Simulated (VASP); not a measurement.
# MgS (I-4m2) in VASP: further runs

The runs below take MgS through single point, relaxation of the atoms, with PBEsol.

All numbers are computed with VASP 6.6.1; they aren't measurements. Logs are shortened: lines on timing, memory, paths and dates and some standing lists are left out, and cuts for length are marked.

### 1 The cell of the first run

The structure is tetragonal, space group I-4m2 (No. 119). Conventional cell: a = 3.981 Å, b = 3.981 Å, c = 5.736 Å, α = 90.00°, β = 90.00°, γ = 90.00°. Mg (site symmetry -4m2) has 4 S at 2.45 Å within 3.2 Å. S (site symmetry -4m2) has 4 Mg at 2.45 Å within 3.2 Å.

### 2 Single point, PBEsol (strained cell)

INCAR

```
  PREC = Accurate
  ENCUT = 600
  EDIFF = 1E-6
  ISMEAR = 0
  SIGMA = 0.02
  LREAL = F
  LASPH = T
  NELM = 120
  ALGO = Normal
  ISIF = 2
  LWAVE = F
  LCHARG = T
  GGA = PS
  LELF = T
  LVHAR = T
  NBANDS = 11
  GGA_COMPAT = F
```

KPOINTS

```
regular mesh
0
Gamma
  6 6 6
```

POSCAR

```
MgS
1.0
    0.0000000000      2.8151051566      2.8680870604
    2.8151051566      0.0000000000      2.8680870604
    2.8151051566      2.8151051566      0.0000000000
Mg S
1 1
Direct
    0.0000000000      0.0000000000      0.0000000000
    0.2500000000      0.2500000000      0.2500000000
```

Potentials or basis: VASP PAW PBE potentials, release 64 (Mg, S).

Run with:

```
$ cat potpaw_PBE.64/Mg/POTCAR potpaw_PBE.64/S/POTCAR > POTCAR
$ mpirun -np 1 vasp_std > vasp.out
```

OUTCAR:

```text
PREC = Accurate
   ENCUT = 600
   EDIFF = 1E-6
   ISMEAR = 0
   LREAL = F
   LASPH = T
   NELM = 120
   ISIF = 2
   GGA = PS

 ion  position               nearest neighbor table
   1  0.000  0.000  0.000-   2 2.45   2 2.45   2 2.45   2 2.45
   2  0.250  0.250  0.250-   1 2.45   1 2.45   1 2.45   1 2.45

  LATTYP: Found a body centered tetragonal cell.
 ALAT       =     3.9811598920
 C/A-ratio  =     1.4408298778

  Lattice vectors:

 A1 = (  -2.8151051566,   0.0000000000,   2.8680870604)
 A2 = (   2.8151051566,   0.0000000000,   2.8680870604)
 A3 = (   0.0000000000,   2.8151051566,  -2.8680870604)

Analysis of symmetry for initial positions (statically):
=====================================================================
 Subroutine PRICEL returns:
 Original cell was already a primitive cell.

 Routine SETGRP: Setting up the symmetry group for a
 body centered tetragonal supercell.

 Subroutine GETGRP returns: Found  8 space group operations
 (whereof  8 operations were pure point group operations)
 out of a pool of 16 trial point group operations.

The static configuration has the point symmetry D_2d.

Analysis of symmetry for dynamics (positions and initial velocities):
=====================================================================
 Subroutine PRICEL returns:
 Original cell was already a primitive cell.

 Routine SETGRP: Setting up the symmetry group for a
 body centered tetragonal supercell.

 Subroutine GETGRP returns: Found  8 space group operations
 (whereof  8 operations were pure point group operations)
 out of a pool of 16 trial point group operations.

The dynamic configuration has the point symmetry D_2d.

 Subroutine INISYM returns: Found  8 space group operations
 (whereof  8 operations are pure point group operations),
 and found     1 'primitive' translations

----------------------------------------------------------------------------------------

                                     Primitive cell

  volume of cell :      45.4581

  direct lattice vectors                    reciprocal lattice vectors
     0.000000000  2.815105157  2.868087060    -0.177613259  0.177613259  0.174332225
     2.815105157  0.000000000  2.868087060     0.177613259 -0.177613259  0.174332225
     2.815105157  2.815105157  0.000000000     0.177613259  0.177613259 -0.174332225

  length of vectors
     4.018798381  4.018798381  3.981159892     0.305752619  0.305752619  0.305752619

[... 82 lines left out ...]
   EDIFFG = 0.1E-04   stopping-criterion for IOM
   NSW    =      0    number of steps for IOM
   IBRION =     -1    ionic relax: 0-MD 1-quasi-New 2-CG
   NFREE  =      0    steps in history (QN), initial steepest desc. (CG)
   ISIF   =      2    stress and relaxation
   ISYM   =      2    0-nonsym 1-usesym 2-fastsym
   POTIM  = 0.5000    time-step for ionic-motion
   TEBEG  =    0.0;   TEEND  =   0.0 temperature during run
   PSTRESS=    0.0 pullay stress
   NELECT =       8.0000    total number of electrons
   NUPDOWN=      -1.0000    fix difference up-down
   EMIN   =  10.00;   EMAX   =-10.00  energy-range for DOS
   EFERMI =   0.00;   METHOD = LEGACY
   ISMEAR =     0;   SIGMA  =   0.02  broadening in eV -4-tet -1-fermi 0-gaus
   EFERMI_NEDOS =   21; number of points for ismear=-14 and -15
   IALGO  =     38    algorithm
   IMIX   =      4    mixing-type and parameters
     AMIX     =   0.40;   BMIX     =  1.00
     AMIX_MAG =   1.60;   BMIX_MAG =  1.00
  volume/ion in A,a.u.               =      22.73       153.38
  Fermi-wavevector in a.u.,A,eV,Ry     =   0.917419  1.733670 11.451442  0.841657
  Thomas-Fermi vector in A             =   2.042385
   LORBIT       =      0    0 simple, 1 ext, 2 COOP (PROOUT), +10 PAW based schemes
   GGA     = PS    functional components
   LHFCALC =     F    Hartree Fock is set to
   AEXX    =    0.0000 exact exchange contribution
   IVDW    =     0    specifies the selected vdW correction
   LEPSILON=     F    determine dielectric tensor
   LRPA    =     F    only Hartree local field effects (RPA)
 non-spin polarized calculation
 Gauss-broadening in eV      SIGMA  =   0.02
  energy-cutoff  :      600.00
  volume of cell :       45.46
 maximum number of plane-waves:      1536
   NGX = 17   NGY = 17   NGZ = 15

 number of electron       8.0000000 magnetization

 Free energy of the ion-electron system (eV)
  ---------------------------------------------------
  ext. energy  EPLUGINS =         0.00000000
  ---------------------------------------------------
  free energy    TOTEN  =        -8.91625730 eV

  energy without entropy =       -8.91625730  energy(sigma->0) =       -8.91625730

 E-fermi :   1.1244     XC(G=0):  -8.5697

 val. band max:        1.0080187696   @ k =   0.0000   0.0000   0.0000
 cond. band min:       4.2765600135   @ k =   0.0000   0.0000   0.0000
 fundamental gap:      3.2685412440
 Fermi energy:         1.1244370235

 k-point     1 :       0.0000    0.0000    0.0000
  band No.  band energies     occupation
      1     -10.2719      2.00000
      2       0.9576      2.00000
      3       1.0080      2.00000
      4       1.0080      2.00000
      5       4.2766      0.00000
      6       8.8482      0.00000
      7       8.8657      0.00000
      8       8.8657      0.00000
      9      11.6066      0.00000
     10      11.9286      0.00000
     11      14.4369      0.00000
[... 309 lines left out ...]
 k-point    24 :       0.5000    0.0000    0.3333
  band No.  band energies     occupation
      1      -9.4114      2.00000
      2      -1.6342      2.00000
      3      -0.4180      2.00000
      4       0.0728      2.00000
      5       5.4079      0.00000
      6       7.2435      0.00000
      7      10.3729      0.00000
      8      11.2781      0.00000
      9      12.6133      0.00000
     10      14.4976      0.00000
     11      15.4789      0.00000

 [... further k-points ...]
[... 5 lines left out ...]
  --------------------------------------------------------------------------------------
  -------------------------------------------------------------------------------------
  Total       -0.1009897     -0.1009897     -0.2138386      0.0000000      0.0000000     -0.0000000
  in kB       -3.5593945     -3.5593945     -7.5367671      0.0000000      0.0000000     -0.0000000
  external PRESSURE =      -4.8851853 kB  Pullay stress =       0.0000000 kB

 VOLUME and BASIS-vectors are now :
 -----------------------------------------------------------------------------
  energy-cutoff  :      600.00
  volume of cell :       45.46
      direct lattice vectors                 reciprocal lattice vectors
     0.000000000  2.815105157  2.868087060    -0.177613259  0.177613259  0.174332225
     2.815105157  0.000000000  2.868087060     0.177613259 -0.177613259  0.174332225
     2.815105157  2.815105157  0.000000000     0.177613259  0.177613259 -0.174332225

 POSITION                                       TOTAL-FORCE (eV/Angst)
 -----------------------------------------------------------------------------------
      0.00000      0.00000      0.00000         0.000000      0.000000     -0.000000
      1.40755      1.40755      1.43404        -0.000000     -0.000000      0.000000
 -----------------------------------------------------------------------------------
    total drift:                               -0.000000     -0.000000     -0.000000

  FREE ENERGIE OF THE ION-ELECTRON SYSTEM (eV)
  ---------------------------------------------------
  free  energy   TOTEN  =        -8.9162573049 eV

  energy  without entropy=       -8.9162573049  energy(sigma->0) =       -8.91625730
```

OSZICAR:

```text
N       E                     dE             d eps       ncg     rms          rms(c)
DAV:   1     0.278389764954E+02    0.27839E+02   -0.36022E+03   660   0.643E+02
DAV:   2    -0.706809275651E+01   -0.34907E+02   -0.33030E+02   804   0.108E+02
DAV:   3    -0.938058368468E+01   -0.23125E+01   -0.23084E+01   795   0.294E+01
DAV:   4    -0.940089500013E+01   -0.20311E-01   -0.20308E-01   803   0.333E+00
DAV:   5    -0.940114148493E+01   -0.24648E-03   -0.24648E-03   842   0.370E-01    0.372E+00
DAV:   6    -0.895418534145E+01    0.44696E+00   -0.11049E+00   732   0.384E+00    0.270E+00
DAV:   7    -0.891501611002E+01    0.39169E-01   -0.23077E-01   789   0.191E+00    0.204E+00
DAV:   8    -0.891685916510E+01   -0.18431E-02   -0.14837E-02   747   0.736E-01    0.103E+00
DAV:   9    -0.891616771217E+01    0.69145E-03   -0.17703E-03   774   0.209E-01    0.357E-01
DAV:  10    -0.891624520472E+01   -0.77493E-04   -0.23239E-04   774   0.739E-02    0.322E-02
DAV:  11    -0.891625792825E+01   -0.12724E-04   -0.12580E-05   766   0.186E-02    0.513E-02
DAV:  12    -0.891625730487E+01    0.62337E-06   -0.13732E-06   789   0.512E-03
   1 F= -.89162573E+01 E0= -.89162573E+01  d E =-.201283E-18
```

stdout:

```text
POSCAR found type information on POSCAR MgS
 POSCAR found :  2 types and       2 ions
 scaLAPACK will be used
 -----------------------------------------------------------------------------
|                                                                             |
|                                                                             |
|     You enforced a specific xc type in the INCAR file but a different       |
|     I HOPE YOU KNOW WHAT YOU ARE DOING!                                     |
|                                                                             |
 -----------------------------------------------------------------------------

 LDA part: xc-table for (Slater+PW92), standard interpolation
 POSCAR, INCAR and KPOINTS ok, starting setup
 FFT: planning ... GRIDC
 FFT: planning ... GRID_SOFT
 FFT: planning ... GRID
 WAVECAR not read
 entering main loop
```

Wall time 11 s (1 thread of Intel Xeon 8481C, shared host); peak memory 0.18 GiB.

What came out:

```
Free energy            : -8.9163 eV
Pressure               : -0.5 GPa
Band gap on the k mesh : 3.27 eV
```

Caveat: the cell differs from its parent crystal (strained cell); the PAW data sets were made with another functional, which shifts forces and pressure a little. A k mesh can miss the band edges.

### 3 Relaxation of the atoms, PBEsol (strained cell)

INCAR

```
PREC = Accurate
ENCUT = 520
EDIFF = 1E-7
ISMEAR = 0
SIGMA = 0.02
LREAL = F
LASPH = T
NELM = 120
ALGO = Normal
ISIF = 2
LWAVE = F
LCHARG = F
GGA = PS
IBRION = 2
NSW = 60
EDIFFG = -0.002
GGA_COMPAT = F
NELMIN = 4
```

KPOINTS

```
Automatic mesh
0
Gamma
  6 6 6
```

POSCAR

```
MgS
1.0
    0.0000000000      2.8096843856      2.8680870604
    2.8096843856      0.0000000000      2.8680870604
    2.8096843856      2.8096843856      0.0000000000
Mg S
1 1
Direct
    0.0000000000      0.0000000000      0.0000000000
    0.2500000000      0.2500000000      0.2500000000
```

Potentials or basis: VASP PAW PBE potentials, release 64 (Mg, S).

Run with:

```
$ cat potpaw_PBE.64/Mg/POTCAR potpaw_PBE.64/S/POTCAR > POTCAR
$ mpirun -np 1 vasp_std > vasp.out
```

OUTCAR:

```text
PREC = Accurate
   ENCUT = 520
   EDIFF = 1E-7
   ISMEAR = 0
   LREAL = F
   LASPH = T
   NELM = 120
   ISIF = 2
   GGA = PS
   IBRION = 2
   NSW = 60
   EDIFFG = -0.002
   NELMIN = 4

 ion  position               nearest neighbor table
   1  0.000  0.000  0.000-   2 2.45   2 2.45   2 2.45   2 2.45
   2  0.250  0.250  0.250-   1 2.45   1 2.45   1 2.45   1 2.45

  LATTYP: Found a body centered tetragonal cell.
 ALAT       =     3.9734937641
 C/A-ratio  =     1.4436096950

  Lattice vectors:

 A1 = (  -2.8096843856,   0.0000000000,   2.8680870604)
 A2 = (   2.8096843856,   0.0000000000,   2.8680870604)
 A3 = (   0.0000000000,   2.8096843856,  -2.8680870604)

Analysis of symmetry for initial positions (statically):
=====================================================================
 Subroutine PRICEL returns:
 Original cell was already a primitive cell.

 Routine SETGRP: Setting up the symmetry group for a
 body centered tetragonal supercell.

 Subroutine GETGRP returns: Found  8 space group operations
 (whereof  8 operations were pure point group operations)
 out of a pool of 16 trial point group operations.

The static configuration has the point symmetry D_2d.

Analysis of symmetry for dynamics (positions and initial velocities):
=====================================================================
 Subroutine PRICEL returns:
 Original cell was already a primitive cell.

 Routine SETGRP: Setting up the symmetry group for a
 body centered tetragonal supercell.

 Subroutine GETGRP returns: Found  8 space group operations
 (whereof  8 operations were pure point group operations)
 out of a pool of 16 trial point group operations.

The dynamic configuration has the point symmetry D_2d.

 Subroutine INISYM returns: Found  8 space group operations
 (whereof  8 operations are pure point group operations),
[... 112 lines left out ...]
   EFERMI_NEDOS =   21; number of points for ismear=-14 and -15
   IALGO  =     38    algorithm
   IMIX   =      4    mixing-type and parameters
     AMIX     =   0.40;   BMIX     =  1.00
     AMIX_MAG =   1.60;   BMIX_MAG =  1.00
  volume/ion in A,a.u.               =      22.64       152.79
  Fermi-wavevector in a.u.,A,eV,Ry     =   0.918598  1.735899 11.480910  0.843823
  Thomas-Fermi vector in A             =   2.043698
   LORBIT       =      0    0 simple, 1 ext, 2 COOP (PROOUT), +10 PAW based schemes
   GGA     = PS    functional components
   LHFCALC =     F    Hartree Fock is set to
   AEXX    =    0.0000 exact exchange contribution
   IVDW    =     0    specifies the selected vdW correction
   LEPSILON=     F    determine dielectric tensor
   LRPA    =     F    only Hartree local field effects (RPA)
 conjugate gradient relaxation of ions
 non-spin polarized calculation
 Gauss-broadening in eV      SIGMA  =   0.02
  energy-cutoff  :      520.00
  volume of cell :       45.28
 maximum number of plane-waves:      1243
 NGX is ok and might be reduce to    30

 number of electron       8.0000001 magnetization

 Free energy of the ion-electron system (eV)
  ---------------------------------------------------
  ext. energy  EPLUGINS =         0.00000000
  ---------------------------------------------------
  free energy    TOTEN  =        -8.91602627 eV

  energy without entropy =       -8.91602627  energy(sigma->0) =       -8.91602627

 E-fermi :   1.1614     XC(G=0):  -8.5846

 val. band max:        1.0340697683   @ k =   0.0000   0.0000   0.0000
 cond. band min:       4.3190642213   @ k =   0.0000   0.0000   0.0000
 fundamental gap:      3.2849944531
 Fermi energy:         1.1613814365

 k-point     1 :       0.0000    0.0000    0.0000
  band No.  band energies     occupation
      1     -10.2608      2.00000
      2       0.9781      2.00000
      3       1.0341      2.00000
      4       1.0341      2.00000
      5       4.3191      0.00000
      6       8.8811      0.00000
      7       8.9008      0.00000
      8       8.9008      0.00000
[... 243 lines left out ...]
 k-point    24 :       0.5000    0.0000    0.3333
  band No.  band energies     occupation
      1      -9.3922      2.00000
      2      -1.6179      2.00000
      3      -0.4016      2.00000
      4       0.0901      2.00000
      5       5.4302      0.00000
      6       7.2714      0.00000
      7      10.4236      0.00000
      8      11.3171      0.00000

 [... further k-points ...]
[... 5 lines left out ...]
  --------------------------------------------------------------------------------------
  -------------------------------------------------------------------------------------
  Total       -0.0400575     -0.0400575     -0.1634618      0.0000000     -0.0000000      0.0000000
  in kB       -1.4172847     -1.4172847     -5.7834843      0.0000000     -0.0000000      0.0000000
  external PRESSURE =      -2.8726846 kB  Pullay stress =       0.0000000 kB

 VOLUME and BASIS-vectors are now :
 -----------------------------------------------------------------------------
  energy-cutoff  :      520.00
  volume of cell :       45.28
      direct lattice vectors                 reciprocal lattice vectors
     0.000000000  2.809684386  2.868087060    -0.177955931  0.177955931  0.174332225
     2.809684386  0.000000000  2.868087060     0.177955931 -0.177955931  0.174332225
     2.809684386  2.809684386  0.000000000     0.177955931  0.177955931 -0.174332225

 POSITION                                       TOTAL-FORCE (eV/Angst)
 -----------------------------------------------------------------------------------
      0.00000      0.00000      0.00000        -0.000000     -0.000000     -0.000000
      1.40484      1.40484      1.43404         0.000000      0.000000      0.000000
 -----------------------------------------------------------------------------------
    total drift:                                0.000000      0.000000      0.000000

  FREE ENERGIE OF THE ION-ELECTRON SYSTEM (eV)
  ---------------------------------------------------
  free  energy   TOTEN  =        -8.9160262709 eV

  energy  without entropy=       -8.9160262709  energy(sigma->0) =       -8.91602627

 reached required accuracy - stopping structural energy minimisation
```

OSZICAR:

```text
N       E                     dE             d eps       ncg     rms          rms(c)
DAV:   1     0.251079074583E+02    0.25108E+02   -0.36843E+03   488   0.804E+02
DAV:   2    -0.809090101348E+01   -0.33199E+02   -0.31842E+02   664   0.105E+02
DAV:   3    -0.939274725255E+01   -0.13018E+01   -0.13018E+01   576   0.290E+01
DAV:   4    -0.940035073350E+01   -0.76035E-02   -0.76035E-02   808   0.262E+00
DAV:   5    -0.940036053031E+01   -0.97968E-05   -0.97968E-05   600   0.731E-02    0.373E+00
DAV:   6    -0.895494899699E+01    0.44541E+00   -0.12697E+00   488   0.528E+00    0.280E+00
DAV:   7    -0.891465527425E+01    0.40294E-01   -0.23702E-01   568   0.243E+00    0.202E+00
DAV:   8    -0.891628156628E+01   -0.16263E-02   -0.11685E-02   560   0.942E-01    0.838E-01
DAV:   9    -0.891590614995E+01    0.37542E-03   -0.88389E-04   688   0.203E-01    0.323E-01
DAV:  10    -0.891601873400E+01   -0.11258E-03   -0.21743E-04   568   0.947E-02    0.161E-02
DAV:  11    -0.891602648780E+01   -0.77538E-05   -0.11015E-05   576   0.213E-02    0.406E-02
DAV:  12    -0.891602619380E+01    0.29400E-06   -0.15313E-06   672   0.741E-03    0.462E-03
DAV:  13    -0.891602627088E+01   -0.77080E-07   -0.61510E-08   464   0.152E-03
   1 F= -.89160263E+01 E0= -.89160263E+01  d E =-.891603E+01
```

CONTCAR:

```text
MgS
   1.00000000000000
     0.0000000000000000    2.8096843855999998    2.8680870604000002
     2.8096843855999998    0.0000000000000000    2.8680870604000002
     2.8096843855999998    2.8096843855999998    0.0000000000000000
  Mg              S
     1     1
Direct
     0.0000000000000000    0.0000000000000000    0.0000000000000000
     0.2500000000000000    0.2500000000000000    0.2500000000000000

  0.00000000E+00  0.00000000E+00  0.00000000E+00
  0.00000000E+00  0.00000000E+00  0.00000000E+00
```

Wall time 13 s (1 thread of Intel Xeon 8481C, shared host); peak memory 0.17 GiB.

What came out:

* Free energy: -8.9160 eV
* Pressure after relaxing: -0.3 GPa
* Band gap on the k mesh: 3.29 eV

Stress tensor (GPa, compression positive):
```
-0.14  0.00  0.00
 0.00 -0.14  0.00
 0.00  0.00 -0.58
```

Final structure:
```yaml
crystal:
  lattice:
    - [0.00000, 2.80968, 2.86809]
    - [2.80968, 0.00000, 2.86809]
    - [2.80968, 2.80968, 0.00000]
  atoms:
    - { symbol: Mg, position: [0.00000, 0.00000, 0.00000] }
    - { symbol: S, position: [0.25000, 0.25000, 0.25000] }
```

Caveat: the cell differs from its parent crystal (strained cell); the PAW data sets were made with another functional, which shifts forces and pressure a little. A k mesh can miss the band edges.
